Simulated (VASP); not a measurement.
Here is a VASP 6.6.1 calculation.

Contents of INCAR:

```
ALGO = Normal
EDIFF = 1E-6
ENCUT = 600
GGA = PE
GGA_COMPAT = F
ISIF = 2
ISMEAR = 0
ISPIN = 2
LASPH = T
LCHARG = F
LDAU = T
LDAUJ = 0
LDAUL = 3
LDAUPRINT = 1
LDAUTYPE = 2
LDAUU = 6
LMAXMIX = 6
LORBIT = 11
LREAL = F
LWAVE = F
MAGMOM = 6.67
NBANDS = 18
NELM = 200
PREC = Accurate
SIGMA = 0.05
```

The input KPOINTS:

```
k-points
0
Gamma
  8 8 8
```

The input POSCAR:

```
Sm
1.0
   -2.2573908494      2.2573908494      2.2573908494
    2.2573908494     -2.2573908494      2.2573908494
    2.2573908494      2.2573908494     -2.2573908494
Sm
1
Direct
    0.0000000000      0.0000000000      0.0000000000
```

Potentials or basis: VASP PAW PBE potentials, release 64 (Sm).

Command:

```console
$ cat potpaw_PBE.64/Sm/POTCAR > POTCAR
$ mpirun -np 1 vasp_std > vasp.out
```

Problem. What does it give for the net moment?

Solution. 6.45 μB per cell.

Problem. Estimate the site moments.

Solution. Sm +5.72 μB.

Problem. Predict the pressure.

Solution. -1.1 GPa.

Eigenvalues of the final occupation matrices:
| site | spin | trace | eigenvalues |
| --- | --- | --- | --- |
| site 1 f | 1 | 5.66 | 0.58 0.58 0.58 0.98 0.98 0.98 0.98 |
| site 1 f | 2 | 0.00 | 0.00 0.00 0.00 0.00 0.00 0.00 0.00 |

Caveat: the magnetic or orbital state may not be the lowest; spin-orbit coupling is left out, which moves the levels of the heavy elements. The state reached can hang on the start; a lower one may exist.

Timing: the PBE+U single point behind this took 70 s of wall time on one MPI rank of Intel Xeon (Emerald Rapids). The host was shared with other jobs.
